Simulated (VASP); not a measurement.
**TiHg: relaxation of cell and atoms with LDA**

TiHg:

```
Ti Hg
1.0
     3.01405    0.00000    0.00000
     0.00000    3.01405    0.00000
     0.00000    0.00000    4.12122
Ti Hg
1 1
Direct
  0.50000 0.50000 0.50000
  0.00000 0.00000 0.00000
```

```
Program                : VASP 6.6.1
Task                   : relaxation of cell and atoms
Functional             : LDA
Potentials or basis    : VASP PAW LDA potentials, release 64 (Ti_sv, Hg)
Cutoff                 : 600 eV
k mesh                 : 14 × 14 × 10
Occupations            : gaussian, width 0.1 eV
Spin                   : no spin polarisation
Dipole correction      : no
Further INCAR settings : ALGO = Normal; EDIFF = 1e-06; IBRION = 2; EDIFFG = -0.005; NSW = 70; ISIF = 3
```

```
Relaxed volume                        : 17.41 Å³/atom
Relaxed cell                          : a = 2.939 Å, b = 2.939 Å, c = 4.033 Å, α = 90.00°, β = 90.00°, γ = 90.00°
Space group after relaxing (to 0.1 Å) : P4/mmm (No. 123)
Energy gained by relaxing             : 35.8 meV/atom
Ionic steps                           : 14
Pressure after relaxing               : 0.0 GPa
Band gap on the k mesh                : zero (bands 12 and 13 overlap by 1.25 eV)
```

Step by step:
```
step  energy change (eV)  largest force (eV/Å)  pressure (GPa)  volume (Å³)
   1              0.0000                0.0000           -8.21        37.44
   2              0.0061                0.0000           11.30        32.48
   3             -0.0716                0.0000           -0.04        34.87
   4             -0.0716                0.0000            0.07        34.82
   5             -0.0717                0.0000            0.02        34.85
   6             -0.0715                0.0000           -0.45        34.95
   7             -0.0717                0.0000           -0.22        34.89
   8             -0.0717                0.0000           -0.18        34.88
   9             -0.0717                0.0000           -0.14        34.87
  10             -0.0717                0.0000           -0.10        34.84
  11             -0.0715                0.0000            0.32        34.74
  12             -0.0717                0.0000            0.10        34.81
  13             -0.0717                0.0000            0.06        34.82
  14             -0.0717                0.0000            0.04        34.83
```

Final structure:
```
Ti Hg
1.0
     2.93878    0.00000    0.00000
     0.00000    2.93878    0.00000
     0.00000    0.00000    4.03251
Ti Hg
1 1
Direct
  0.50000 0.50000 0.50000
  0.00000 0.00000 0.00000
```

Levels at points of the mesh, in eV from the Fermi level:
```csv
k point,band 9,band 10,band 11,band 12,band 13,band 14,band 15,band 16
"(0.00, 0.00, 0.00)",-7.13,-6.57,-0.52,-0.37,1.05,2.10,2.10,2.67
"(0.50, 0.00, 0.00)",-6.92,-3.92,-3.34,-1.24,-0.48,1.25,1.88,3.88
"(0.50, 0.50, 0.00)",-5.77,-2.05,0.39,0.39,1.25,1.25,1.54,3.49
"(0.00, 0.00, 0.50)",-6.64,-6.56,-4.82,-0.81,0.63,1.32,1.32,2.61
"(0.50, 0.00, 0.50)",-7.06,-3.56,-1.86,-0.71,-0.29,1.73,2.07,2.13
"(0.50, 0.50, 0.50)",-5.77,-2.23,-1.80,-1.80,1.64,1.64,3.49,5.94
```

Wall time 5.3 min on 1 thread of Intel(R) Xeon(R) 6975P-C (Granite Rapids) (shared host), peak memory 0.31 GiB.

Caveat: spin-orbit coupling is left out, which moves the levels of the heavy elements. Zero-point motion and thermal expansion aren't in these numbers.
